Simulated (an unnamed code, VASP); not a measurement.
One calculation of Ti, two programs

The input INCAR:

```
PREC = Accurate
ENCUT = 600
EDIFF = 1E-6
ISMEAR = 0
SIGMA = 0.1
LREAL = F
LASPH = T
NELM = 150
ALGO = Fast
ISIF = 3
LWAVE = F
LCHARG = F
LMAXMIX = 4
LDAU = T
LDAUTYPE = 2
LDAUL = 2
LDAUU = 8
LDAUJ = 0
LDAUPRINT = 1
GGA = RE
IVDW = 12
IBRION = 2
NSW = 60
EDIFFG = -0.01
```

Contents of KPOINTS:

```
Automatic mesh
0
Gamma
  8 9 9
```

File POSCAR:

```
Ti
1.0
   -0.0100780000      2.0699380000      2.0587600000
    2.0688860000      0.0092740000      2.0394080000
    2.0140540000      1.9957550000      0.0641050000
Ti
1
Direct
   -0.0262580000      0.0218050000      0.0366920000
```

The input input.yaml:

```yaml
crystal:
  lattice:
    - [-0.010078, 2.069938, 2.05876]
    - [2.068886, 0.009274, 2.039408]
    - [2.014054, 1.995755, 0.064105]
  atoms:
    - { symbol: Ti, position: [-0.026258, 0.021805, 0.036692] }
hamiltonian:
  xc: revpbe
  pseudopotentials: { kind: paw }
  dispersion: d3bj
  hubbard:
    sites: [{ species: Ti, l: d, u_eff: 8.0 }]
    projectors: ortho-atomic
    double_counting: fll
kpoints:
  mp_grid: { grid: [8, 9, 9] }
scf:
  occupations: { method: gaussian, width: 0.1 }
output:
  forces: true
  stress: true
  write_density: true
  write_potential: true
  elf: true
  volumetric_format: npy
relax:
  f_tol: 0.01
  max_steps: 40
  cell: { stress_tol: 0.05 }
```

Change from the starting cell: cell strained at random at fixed volume.

Alike in both runs: task relaxation of cell and atoms; functional revPBE; dispersion D3(BJ); k mesh 8 × 9 × 9; occupations gaussian, width 0.1 eV; no spin polarisation; Hubbard terms Ti d U = 8.0 eV.

```csv
,VASP,unnamed code
version,VASP 6.6.1,unnamed code
potentials or method,"VASP PAW PBE potentials, release 64 (Ti_sv)",unnamed-code PAW
plane-wave cutoff (eV),600,420
valence electrons in the cell,12,12
```

|  | VASP | unnamed code | unnamed code less VASP |
| --- | --- | --- | --- |
| gap on the k mesh at the Fermi level, each at its own relaxed structure (eV) | none | none | - |
| relaxed volume (Å³/atom) | 18.97 | 29.50 | +10.532 |
| relaxed length of the cell vector where the two differ most in proportion (Å) | 2.991 | 3.998 | +1.0069 |

VASP's potentials were made for PBE, not for revPBE. The programs project onto different local orbitals, so the same U acts differently, and such runs can settle in different states. A gap of «none» marks a metal or a gap that the smearing closes.

Noted on the unnamed code's run: the volume moved by over 15 %; the plane-wave basis is chosen anew once the cell has moved, so the energies of steps on either side of that aren't comparable.

How long it took:

- unnamed code: 111 s of wall time on 1 thread of an AMD EPYC 9B45 (Zen 5), started by `dft run input.yaml --threads 1 --pin off --max-ram 2560MiB --backend cpu --events-out ev --progress --plain --runs-dir out`.

Each run was timed once on a host shared with other jobs, which can slow it. The unnamed code's time covers its whole relaxation, of 28 steps. The unnamed code was a development build. These times show the scale of the cost.
